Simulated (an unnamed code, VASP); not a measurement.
# Al2SbP in VASP and in the unnamed code

```
P Sb Al
1.0
     4.10154    0.00000    0.00000
     0.00000    7.11584    0.00000
     0.00000    0.00000    6.75417
P Sb Al
2 2 4
Cartesian
  0.0000 4.6905 -0.0005
  0.0000 2.4253 3.3766
  2.0508 1.2069 0.0080
  2.0508 5.9090 3.3851
  0.0000 4.5962 2.3962
  2.0508 1.3533 2.6619
  2.0508 5.7626 6.0390
  0.0000 2.5197 5.7733
```

Alike in both runs: task single point; functional HSE06; k mesh 4 × 2 × 2; no spin polarisation.

```csv
,VASP,unnamed code
version,VASP 6.6.1,unnamed code
potentials or method,"VASP PAW PBE potentials, release 64 (P, Sb, Al)","plane waves, PAW"
plane-wave cutoff (eV),400,420
occupations,"gaussian, width 0.01 eV",fixed
valence electrons in the cell,32,52
```

```tsv
	VASP	unnamed code	unnamed code less VASP
gap on the k mesh at the Fermi level (eV)	1.50	1.48	-0.022
pressure (GPa)	-0.6	-0.2	+0.38
rms of the force components (eV/Å)	0.030	0.017	-0.0127
```

VASP's potentials hold 32 valence electrons a cell and the unnamed code's 52, so a difference there can come from the potentials and not from the codes. The unnamed code's warnings: stress exchange threshold loose, stress scf threshold loose.

The k mesh is coarse, so the values compare programs but aren't converged. Spin-orbit coupling is off throughout.

Run times:

- unnamed code: 57 s of wall time on 4 threads of an Arm Neoverse V2, started by `dft run input.yaml --threads 4 --pin off --max-ram 6451MiB --backend cpu --events-out ev --progress --plain --runs-dir out`.

Each run was timed once on a host shared with other jobs, which can slow it. A time includes anything else that the run computed. The unnamed code was a development build. These times show the scale of the cost.
